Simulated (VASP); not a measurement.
# Mg32Si13Ge3 (P1) in VASP: notebook

Mg32Si13Ge3 is run at these levels: PBEsol, r2SCAN; tasks: relaxation of volume and atoms at fixed shape, single point.

All numbers are computed with VASP 6.6.1; they aren't measurements. Logs are shortened: lines on timing, memory, paths and dates and some standing lists are left out, and cuts for length are marked.

### 1 The cell of the first run

The typed cell holds 96 atoms: a = 12.664 Å, b = 12.664 Å, c = 12.664 Å, α = 90.00°, β = 90.00°, γ = 90.00°.

### 2 Relaxation of volume and atoms at fixed shape, PBEsol

INCAR

```
SYSTEM = Mg32Si13Ge3
ALGO = Normal ; EDIFF = 1E-7
EDIFFG = -0.03 ; ENCUT = 550
GGA = PS ; GGA_COMPAT = .False.
IBRION = 2 ; ISIF = 8
ISMEAR = -1 ; ISYM = -1
KPAR = 1 ; LASPH = .True.
LCHARG = .False. ; LREAL = Auto
LWAVE = .False. ; NELM = 120
NELMIN = 4 ; NSW = 100
PREC = Accurate ; SIGMA = 0.05
```

KPOINTS

```
explicit points
1
Reciprocal
  0.25000000   0.25000000   0.25000000 1
```

POSCAR

```
Mg32Si13Ge3
1.0
   12.6642980000      0.0000000000      0.0000000000
    0.0000000000     12.6642980000      0.0000000000
    0.0000000000      0.0000000000     12.6642980000
Mg Si Ge
64 26 6
Direct
    0.3740590000      0.1264600000      0.1233670000
    0.3757540000      0.1268730000      0.6251320000
    0.3755930000      0.6259060000      0.1231500000
    0.3746370000      0.6259250000      0.6230610000
    0.8748160000      0.1252290000      0.1247670000
    0.8720940000      0.1233670000      0.6243650000
    0.8762330000      0.6255710000      0.1241210000
    0.8725520000      0.6271170000      0.6256050000
    0.1269900000      0.3723420000      0.1259660000
    0.1239670000      0.3784490000      0.6272260000
    0.1258260000      0.8724350000      0.1249170000
    0.1251390000      0.8764810000      0.6241250000
    0.6275560000      0.3769550000      0.1258810000
    0.6270420000      0.3773300000      0.6233100000
    0.6253090000      0.8746500000      0.1276210000
    0.6268190000      0.8740670000      0.6266850000
    0.1233380000      0.1233840000      0.3743310000
    0.1240850000      0.1234130000      0.8753600000
    0.1274940000      0.6273830000      0.3758450000
    0.1261510000      0.6259310000      0.8742520000
    0.6271310000      0.1238530000      0.3764890000
    0.6261910000      0.1267110000      0.8774480000
    0.6262360000      0.6245560000      0.3725340000
    0.6244960000      0.6228200000      0.8722870000
    0.1268030000      0.1255170000      0.1262010000
    0.1260230000      0.1248840000      0.6239150000
    0.1235610000      0.6241230000      0.1232720000
    0.1266550000      0.6255990000      0.6251680000
    0.6288050000      0.1242830000      0.1258800000
    0.6252050000      0.1234050000      0.6246630000
    0.6263830000      0.6264860000      0.1272420000
    0.6276970000      0.6269380000      0.6232710000
    0.3775930000      0.3748580000      0.3731990000
    0.3742350000      0.3750340000      0.8755540000
    0.3745740000      0.8761700000      0.3743920000
    0.3750890000      0.8734960000      0.8782080000
    0.8746570000      0.3749640000      0.3753670000
    0.8773280000      0.3749110000      0.8724540000
    0.8724790000      0.8766890000      0.3744990000
    0.8749570000      0.8764130000      0.8758530000
    0.3736730000      0.3791810000      0.1243150000
    0.3764320000      0.3749930000      0.6263460000
    0.3746500000      0.8779680000      0.1256270000
    0.3753690000      0.8736620000      0.6253600000
    0.8744150000      0.3737930000      0.1222340000
    0.8748950000      0.3772400000      0.6218790000
    0.8744220000      0.8728830000      0.1224120000
    0.8786540000      0.8803160000      0.6234280000
    0.3752070000      0.1250760000      0.3764330000
    0.3761460000      0.1266710000      0.8748210000
    0.3724350000      0.6240900000      0.3755590000
    0.3710760000      0.6215730000      0.8734390000
    0.8734480000      0.1245890000      0.3747920000
    0.8749110000      0.1252870000      0.8730510000
    0.8769950000      0.6244750000      0.3742430000
    0.8729930000      0.6252030000      0.8761680000
    0.1285070000      0.3743490000      0.3753960000
    0.1249750000      0.3770710000      0.8756370000
    0.1263480000      0.8751090000      0.3738920000
    0.1260630000      0.8766040000      0.8765220000
    0.6244670000      0.3751130000      0.3734660000
    0.6218320000      0.3753920000      0.8748360000
    0.6226830000      0.8735610000      0.3747550000
    0.6238880000      0.8763930000      0.8746370000
    0.0005270000      0.0007150000      0.9995400000
    0.0011090000      0.0015670000      0.5008980000
    0.0018700000      0.5010220000      0.0006680000
    0.0034500000      0.5009650000      0.4984830000
    0.4997180000      0.0043880000      0.9998790000
    0.4989170000      0.9991980000      0.5016410000
    0.5001830000      0.4974520000      0.9952710000
    0.4993280000      0.5014610000      0.5010680000
    0.2506470000      0.2510560000      0.9985930000
    0.2505080000      0.2495940000      0.5010660000
    0.2485540000      0.7492960000      0.0006100000
    0.2509070000      0.7488870000      0.5007190000
    0.7528320000      0.2507290000      0.0008770000
    0.7517200000      0.2496990000      0.5010800000
    0.7535460000      0.7532000000      0.9988570000
    0.7507830000      0.7494110000      0.5013760000
    0.2499300000      0.5004300000      0.2499660000
    0.7503130000      0.0005890000      0.2510100000
    0.9993780000      0.2474320000      0.2489650000
    0.0020350000      0.2497610000      0.7492040000
    0.0003820000      0.7516810000      0.2485790000
    0.0004670000      0.7480390000      0.7506980000
    0.4980180000      0.2489760000      0.2526390000
    0.5006860000      0.2470820000      0.7504210000
    0.4993840000      0.7474120000      0.2484500000
    0.4978280000      0.7487540000      0.7512740000
    0.2502040000      0.9986900000      0.2474720000
    0.2516530000      0.9978090000      0.7518850000
    0.2514110000      0.4997970000      0.7505850000
    0.7504710000      0.9961750000      0.7476790000
    0.7482410000      0.4989460000      0.2514970000
    0.7485960000      0.5010090000      0.7508950000
```

Potentials or basis: VASP PAW PBE potentials, release 64 (Mg, Si, Ge_d).

The run is started by

```console
cat potpaw_PBE.64/Mg/POTCAR potpaw_PBE.64/Si/POTCAR potpaw_PBE.64/Ge_d/POTCAR > POTCAR
mpirun -np 4 vasp_std > vasp.out
```

OUTCAR:

```text
SYSTEM = Mg32Si13Ge3
   EDIFF = 1E-7
   EDIFFG = -0.03
   ENCUT = 550
   GGA = PS
   IBRION = 2
   ISIF = 8
   ISMEAR = -1
   ISYM = -1
   LASPH = .True.
   LREAL = Auto
   NELM = 120
   NELMIN = 4
   NSW = 100
   PREC = Accurate

 ion  position               nearest neighbor table
   1  0.374  0.126  0.123-  69 2.71  73 2.73  91 2.75  87 2.75  25 3.13  43 3.15  50 3.15  41 3.20
                            49 3.20  29 3.23
   2  0.376  0.127  0.625-  88 2.71  74 2.72  70 2.74  92 2.78  42 3.14  49 3.15  30 3.16  50 3.16
                            26 3.16  44 3.21
   3  0.376  0.626  0.123-  89 2.71  75 2.73  81 2.76  71 2.79  41 3.12  52 3.16  31 3.18  27 3.19
                            43 3.19  51 3.20
   4  0.375  0.626  0.623-  76 2.70  72 2.71  90 2.74  93 2.76  51 3.13  44 3.14  28 3.14  52 3.17
                            42 3.18  32 3.20
   5  0.875  0.125  0.125-  83 2.71  77 2.72  82 2.74  65 2.75  29 3.12  45 3.15  53 3.17  54 3.19
                            25 3.19  47 3.20
   6  0.872  0.123  0.624-  78 2.71  94 2.72  66 2.74  84 2.79  48 3.08  30 3.13  54 3.15  53 3.16
                            46 3.22  26 3.22
   7  0.876  0.626  0.124-  67 2.73  85 2.74  79 2.75  95 2.79  47 3.13  27 3.13  56 3.14  31 3.16
                            55 3.17  45 3.19
   8  0.873  0.627  0.626-  80 2.69  86 2.73  96 2.74  68 2.81  32 3.10  46 3.17  56 3.17  55 3.18
                            48 3.21  28 3.22
   9  0.127  0.372  0.126-  73 2.72  81 2.74  83 2.75  67 2.77  41 3.13  25 3.13  57 3.16  58 3.17
[... 171 lines left out ...]
  95  0.748  0.499  0.251-  13 2.69  23 2.70  61 2.70  31 2.73  37 2.74  55 2.76  45 2.78   7 2.79

  96  0.749  0.501  0.751-  24 2.69  14 2.73  56 2.73  32 2.74   8 2.74  62 2.75  38 2.75  46 2.77

IMPORTANT INFORMATION: All symmetrisations will be switched off!
NOSYMM: (Re-)initialisation of all symmetry stuff for point group C_1.

----------------------------------------------------------------------------------------

                                     Primitive cell

  volume of cell :    2031.1564

  direct lattice vectors                    reciprocal lattice vectors
    12.664298000  0.000000000  0.000000000     0.078962134  0.000000000  0.000000000
     0.000000000 12.664298000  0.000000000     0.000000000  0.078962134  0.000000000
     0.000000000  0.000000000 12.664298000     0.000000000  0.000000000  0.078962134

  length of vectors
    12.664298000 12.664298000 12.664298000     0.078962134  0.078962134  0.078962134

  position of ions in fractional coordinates (direct lattice)
     0.374059000  0.126460000  0.123367000
     0.375754000  0.126873000  0.625132000
     0.375593000  0.625906000  0.123150000
     0.374637000  0.625925000  0.623061000
     0.874816000  0.125229000  0.124767000
     0.872094000  0.123367000  0.624365000
[... 88 lines left out ...]
     0.748241000  0.498946000  0.251497000
     0.748596000  0.501009000  0.750895000

  ion indices of the primitive-cell ions
   primitive index   ion index
                 1           1
                 2           2
                 3           3
                 4           4
                 5           5
                 6           6
[... 88 lines left out ...]
                95          95
                96          96

----------------------------------------------------------------------------------------

 KPOINTS: explicit points

Read explicit list of k-points.

 Found      1 k-points:
   k-points           NKPTS =      1   k-points in BZ     NKDIM =      1   number of bands    NBANDS=    208
   number of dos      NEDOS =    301   number of ions     NIONS =     96
   total plane-waves  NPLWV = 941192
   dimension x,y,z NGX =    98 NGY =   98 NGZ =   98
   dimension x,y,z NGXF=   196 NGYF=  196 NGZF=  196
   ions per type =              64  26   6
   NGX,Y,Z   is equivalent  to a cutoff of  12.86, 12.86, 12.86 a.u.
   NGXF,Y,Z  is equivalent  to a cutoff of  25.73, 25.73, 25.73 a.u.
 SYSTEM =  Mg32Si13Ge3
[... 16 lines left out ...]
   ISYM   =     -1    0-nonsym 1-usesym 2-fastsym
   POTIM  = 0.5000    time-step for ionic-motion
   TEBEG  =    0.0;   TEEND  =   0.0 temperature during run
   PSTRESS=    0.0 pullay stress
   NELECT =     316.0000    total number of electrons
   NUPDOWN=      -1.0000    fix difference up-down
   EMIN   =  10.00;   EMAX   =-10.00  energy-range for DOS
   EFERMI =   0.00;   METHOD = LEGACY
   ISMEAR =    -1;   SIGMA  =   0.05  broadening in eV -4-tet -1-fermi 0-gaus
   EFERMI_NEDOS =   21; number of points for ismear=-14 and -15
   IALGO  =     38    algorithm
   IMIX   =      4    mixing-type and parameters
     AMIX     =   0.40;   BMIX     =  1.00
     AMIX_MAG =   1.60;   BMIX_MAG =  1.00
  volume/ion in A,a.u.               =      21.16       142.78
  Fermi-wavevector in a.u.,A,eV,Ry     =   0.880487  1.663878 10.548006  0.775257
  Thomas-Fermi vector in A             =   2.000853
   LORBIT       =      0    0 simple, 1 ext, 2 COOP (PROOUT), +10 PAW based schemes
   GGA     = PS    functional components
   LHFCALC =     F    Hartree Fock is set to
   AEXX    =    0.0000 exact exchange contribution
   IVDW    =     0    specifies the selected vdW correction
   LEPSILON=     F    determine dielectric tensor
   LRPA    =     F    only Hartree local field effects (RPA)
 conjugate gradient relaxation of ions
 non-spin polarized calculation
  energy-cutoff  :      550.00
  volume of cell :     2031.16
 maximum number of plane-waves:     59506
 NGX is ok and might be reduce to    96

--------------------------------------- Ionic step        1  -------------------------------------------

 number of electron     315.9999996 magnetization

 Free energy of the ion-electron system (eV)
  ---------------------------------------------------
  ext. energy  EPLUGINS =         0.00000000
  ---------------------------------------------------
  free energy    TOTEN  =      -306.53038932 eV

  energy without entropy =     -306.51822823  energy(sigma->0) =     -306.52430877

------------------------ aborting loop because EDIFF is reached ----------------------------------------

  FORCE on cell =-STRESS in cart. coord.  units (eV):
  Direction    XX          YY          ZZ          XY          YZ          ZX
  --------------------------------------------------------------------------------------
  -------------------------------------------------------------------------------------
  Total        0.4981722      0.3871870      0.3559514     -5.4200773     -5.3627677     -5.6767188
  in kB        0.3929585      0.3054133      0.2807747     -4.2753601     -4.2301543     -4.4777991
  external PRESSURE =       0.3263822 kB  Pullay stress =       0.0000000 kB
[... 897 lines left out ...]
--------------------------------------- Ionic step        8  -------------------------------------------

 number of electron     316.0000061 magnetization

 Free energy of the ion-electron system (eV)
  ---------------------------------------------------
  ext. energy  EPLUGINS =         0.00000000
  ---------------------------------------------------
  free energy    TOTEN  =      -306.86087506 eV

  energy without entropy =     -306.84791307  energy(sigma->0) =     -306.85439407

 E-fermi :   3.7133     XC(G=0):  -8.9738

 val. band max:        3.4494168260   @ k =   0.2500   0.2500   0.2500
 cond. band min:       3.9580636214   @ k =   0.2500   0.2500   0.2500
 fundamental gap:      0.5086467954
 Fermi energy:         3.7132662322

 k-point     1 :       0.2500    0.2500    0.2500
  band No.  band energies     occupation
      1     -19.9844      2.00000
      2     -19.9838      2.00000
      3     -19.9734      2.00000
      4     -19.9731      2.00000
      5     -19.9729      2.00000
      6     -19.9720      2.00000
[... 162 lines left out ...]
    169       4.9332      0.00000
    170       4.9334      0.00000
 [bands above 170 left out]

------------------------ aborting loop because EDIFF is reached ----------------------------------------

  FORCE on cell =-STRESS in cart. coord.  units (eV):
  Direction    XX          YY          ZZ          XY          YZ          ZX
  --------------------------------------------------------------------------------------
  -------------------------------------------------------------------------------------
  Total       -0.2328142     -0.2195289     -0.2394744     -5.4972041     -5.4972547     -5.4908332
  in kB       -0.1836688     -0.1731879     -0.1889230     -4.3367834     -4.3368233     -4.3317574
  external PRESSURE =      -0.1819266 kB  Pullay stress =       0.0000000 kB
[... 111 lines left out ...]
  FREE ENERGIE OF THE ION-ELECTRON SYSTEM (eV)
  ---------------------------------------------------
  free  energy   TOTEN  =      -306.8608750644 eV

  energy  without entropy=     -306.8479130660  energy(sigma->0) =     -306.85439407

 reached required accuracy - stopping structural energy minimisation
```

It took 20 min on 4 MPI ranks of Intel Xeon 6975P-C (Granite Rapids), shared host; peak memory 0.7 GiB.

Results:

| Item | Value |
| --- | --- |
| Free energy | -306.8609 eV |
| Relaxed volume | 21.16 Å³/atom |
| Relaxed cell | a = 12.664 Å, b = 12.664 Å, c = 12.664 Å, α = 90.00°, β = 90.00°, γ = 90.00° |
| Space group after relaxing (to 0.1 Å) | P4/mmm (No. 123) |
| Energy gained by relaxing | 3.4 meV/atom |
| Ionic steps | 8 |
| Pressure after relaxing | 0.0 GPa |
| Largest force after relaxing | 0.024 eV/Å |

Forces in eV/Å, atoms in the order of the input:
```
Mg  -0.001 -0.021 -0.001
Mg   0.002  0.016 -0.002
Mg   0.000 -0.001  0.005
Mg   0.006  0.003  0.001
Mg   0.008  0.005  0.004
Mg  -0.002 -0.015  0.007
Mg   0.011 -0.002 -0.004
Mg   0.001 -0.001  0.004
Mg   0.006 -0.003 -0.019
Mg  -0.003  0.001  0.009
Mg  -0.002  0.001 -0.006
Mg  -0.020 -0.006 -0.005
Mg   0.001 -0.003  0.003
Mg  -0.006 -0.005 -0.002
Mg   0.001 -0.007 -0.006
Mg  -0.010  0.014 -0.005
Mg  -0.011  0.001  0.001
Mg  -0.002 -0.007  0.009
Mg  -0.005  0.000  0.006
Mg   0.010  0.001 -0.005
Mg   0.004  0.016 -0.010
Mg  -0.015  0.009 -0.007
Mg  -0.010  0.006  0.005
Mg   0.006  0.003 -0.001
Mg  -0.002  0.015  0.001
Mg  -0.002 -0.001 -0.006
Mg   0.001  0.015 -0.010
Mg  -0.002 -0.010  0.012
Mg  -0.017 -0.005 -0.016
Mg  -0.001  0.015 -0.006
Mg  -0.012  0.007  0.011
Mg  -0.010 -0.003 -0.001
Mg   0.009  0.001 -0.005
Mg  -0.003  0.010  0.005
Mg   0.008  0.004  0.004
Mg  -0.001 -0.003 -0.016
Mg  -0.011 -0.003  0.006
Mg   0.004  0.002  0.012
Mg   0.001 -0.008  0.007
Mg   0.007  0.003  0.003
Mg  -0.007 -0.011  0.002
Mg  -0.006 -0.001  0.009
Mg  -0.002 -0.012 -0.003
Mg  -0.002 -0.001 -0.018
Mg   0.000  0.002  0.002
Mg  -0.008 -0.011  0.013
Mg   0.011 -0.003 -0.003
Mg  -0.001  0.005  0.007
Mg   0.013  0.007 -0.002
Mg  -0.005  0.017  0.005
Mg   0.005  0.001  0.012
Mg   0.009  0.019  0.002
Mg   0.013  0.001  0.000
Mg   0.004 -0.004  0.005
Mg   0.002  0.002 -0.006
Mg   0.016  0.003 -0.009
Mg  -0.005 -0.002 -0.004
Mg   0.005  0.007 -0.007
Mg   0.010 -0.006  0.004
Mg  -0.006  0.005 -0.002
Mg  -0.004  0.007  0.001
Mg  -0.011  0.000  0.000
Mg   0.015  0.011  0.000
Mg   0.007 -0.005 -0.013
Si  -0.009  0.002  0.009
Si   0.000  0.002 -0.005
Si  -0.007  0.001  0.013
Si  -0.005 -0.011 -0.008
Si  -0.002 -0.011 -0.002
Si   0.007 -0.001 -0.011
Si   0.001 -0.005 -0.005
Si  -0.001  0.001  0.005
Si   0.010 -0.001 -0.001
Si  -0.010 -0.008 -0.007
Si   0.011 -0.005  0.007
Si  -0.001 -0.009 -0.010
Si  -0.009 -0.006  0.002
Si   0.014 -0.006  0.003
Si   0.005 -0.004  0.015
Si  -0.006 -0.008 -0.002
Si  -0.003  0.013  0.002
Si   0.006  0.007 -0.002
Si  -0.010  0.001 -0.003
Si  -0.003  0.005  0.008
Si  -0.002  0.004  0.010
Si  -0.006 -0.019 -0.011
Si   0.001 -0.006  0.003
Si   0.005 -0.005  0.008
Si   0.012  0.004 -0.001
Si   0.007  0.002  0.000
Ge  -0.006 -0.011  0.008
Ge   0.003  0.001 -0.009
Ge   0.009  0.000  0.002
Ge   0.003  0.006 -0.005
Ge  -0.006  0.005 -0.001
Ge   0.000 -0.012  0.011
```

Step by step:
```tsv
step	energy change (eV)	largest force (eV/Å)	pressure (GPa)	volume (Å³)
1	0.0000	0.5297	0.03	2031.16
2	-0.1822	0.2946	-0.04	2032.42
3	-0.2847	0.1489	-0.10	2034.30
4	-0.3061	0.1088	0.03	2029.18
5	-0.3157	0.0599	0.21	2022.70
6	-0.3273	0.0434	0.00	2030.35
7	-0.3275	0.0452	-0.03	2031.44
8	-0.3305	0.0243	-0.02	2030.88
```

Final structure:
```
Mg Si Ge
1.0
    12.66373    0.00000    0.00000
     0.00000   12.66373    0.00000
     0.00000    0.00000   12.66373
Mg Si Ge
64 26 6
Direct
  0.37577 0.12635 0.12493
  0.37570 0.12508 0.62499
  0.37523 0.62517 0.12483
  0.37548 0.62523 0.62453
  0.87528 0.12480 0.12493
  0.87553 0.12593 0.62441
  0.87538 0.62559 0.12461
  0.87593 0.62591 0.62465
  0.12536 0.37520 0.12546
  0.12539 0.37518 0.62440
  0.12499 0.87476 0.12488
  0.12555 0.87539 0.62486
  0.62515 0.37499 0.12453
  0.62527 0.37497 0.62458
  0.62520 0.87543 0.12537
  0.62545 0.87441 0.62509
  0.12540 0.12562 0.37524
  0.12513 0.12575 0.87506
  0.12576 0.62536 0.37459
  0.12470 0.62539 0.87523
  0.62505 0.12449 0.37548
  0.62571 0.12539 0.87564
  0.62547 0.62524 0.37484
  0.62466 0.62546 0.87508
  0.12491 0.12489 0.12437
  0.12508 0.12546 0.62464
  0.12515 0.62443 0.12502
  0.12505 0.62582 0.62432
  0.62589 0.12533 0.12559
  0.62500 0.12474 0.62481
  0.62505 0.62511 0.12421
  0.62502 0.62541 0.62427
  0.37533 0.37524 0.37497
  0.37564 0.37452 0.87495
  0.37527 0.87483 0.37527
  0.37576 0.87482 0.87619
  0.87618 0.37501 0.37492
  0.87572 0.37505 0.87460
  0.87520 0.87558 0.37469
  0.87534 0.87502 0.87514
  0.37528 0.37547 0.12473
  0.37586 0.37483 0.62434
  0.37543 0.87522 0.12478
  0.37559 0.87454 0.62532
  0.87575 0.37463 0.12432
  0.87576 0.37527 0.62379
  0.87471 0.87518 0.12477
  0.87573 0.87503 0.62430
  0.37535 0.12506 0.37528
  0.37579 0.12500 0.87524
  0.37506 0.62489 0.37447
  0.37483 0.62464 0.87496
  0.87474 0.12504 0.37462
  0.87561 0.12537 0.87472
  0.87561 0.62537 0.37504
  0.87498 0.62543 0.87516
  0.12561 0.37516 0.37484
  0.12489 0.37475 0.87515
  0.12452 0.87502 0.37492
  0.12501 0.87462 0.87532
  0.62513 0.37452 0.37480
  0.62523 0.37473 0.87489
  0.62468 0.87460 0.37491
  0.62452 0.87509 0.87543
  0.00021 0.00005 0.99974
  0.00031 0.00039 0.49982
  0.00029 0.50011 0.99969
  0.00074 0.50054 0.49966
  0.50053 0.00066 0.00045
  0.50014 0.99967 0.50027
  0.50019 0.50001 0.99980
  0.50041 0.50020 0.49954
  0.25012 0.25028 0.99996
  0.25066 0.25025 0.50002
  0.25006 0.74991 0.00013
  0.25028 0.75037 0.49991
  0.75071 0.25020 0.99989
  0.75004 0.25017 0.49966
  0.74989 0.75032 0.99974
  0.75048 0.75035 0.49969
  0.25040 0.49988 0.24986
  0.75001 0.99993 0.25011
  0.00049 0.24992 0.24994
  0.00036 0.25029 0.74944
  0.00016 0.75011 0.24965
  0.00038 0.75055 0.75005
  0.50037 0.25021 0.25003
  0.50049 0.25001 0.74982
  0.50003 0.74989 0.24978
  0.50002 0.74989 0.75014
  0.25037 0.00034 0.24977
  0.25037 0.00009 0.75042
  0.25004 0.50000 0.74968
  0.75034 0.99999 0.74993
  0.75058 0.49995 0.24970
  0.75034 0.50043 0.74948
```

Caveat: the PAW data sets were made with another functional, which shifts forces and pressure a little.

(Part 1 of 2 ends here.)
